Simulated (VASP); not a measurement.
Input of a VASP 6.6.1 run:

INCAR

```
  PREC = Accurate
  ENCUT = 520
  EDIFF = 1E-6
  ISMEAR = 0
  SIGMA = 0.05
  LREAL = False
  LASPH = True
  NELM = 100
  ALGO = Fast
  ISIF = 2
  LWAVE = False
  LCHARG = False
  GGA = PS
  NBANDS = 17
```

The input KPOINTS:

```
Automatic mesh
0
Gamma
  9 9 9
```

Contents of POSCAR:

```
LiHF2
1.0
    1.7126098281      0.8469633691      4.4492065509
   -1.2213573467      0.8469633691      4.2841708973
    0.2456262407     -1.6939267382      4.3666887241
Li H F
1 1 2
Direct
    0.0000000000      0.0000000000      0.0000000000
    0.5000000000      0.5000000000      0.5000000000
    0.4133018800      0.4133018800      0.4133018800
    0.5866981200      0.5866981200      0.5866981200
```

Potentials or basis: VASP PAW PBE potentials, release 64 (Li_sv, H, F).

Launch:

```console
$ cat potpaw_PBE.64/Li_sv/POTCAR potpaw_PBE.64/H/POTCAR potpaw_PBE.64/F/POTCAR > POTCAR
$ mpirun -np 1 vasp_std > vasp.out
```

(1) What does it give for the largest force?

(2) Predict the band gap on the k mesh.

Results:

(1) 0.243 eV/Å.

(2) 8.17 eV (least direct gap 8.48 eV).

Caveat: the cell differs from its parent crystal (strain +0.1125 x Voigt [0, 0, 0, 0, 1, 0]); the PAW data sets were made with another functional, which shifts forces and pressure a little; an odd mesh through Γ misses points on the zone boundary, where band edges can lie.

The PBEsol single point behind this (4 atoms in its input) took 3.1 min of wall time on one MPI rank of Intel Xeon 6975P-C (Granite Rapids). The host was shared with other jobs.
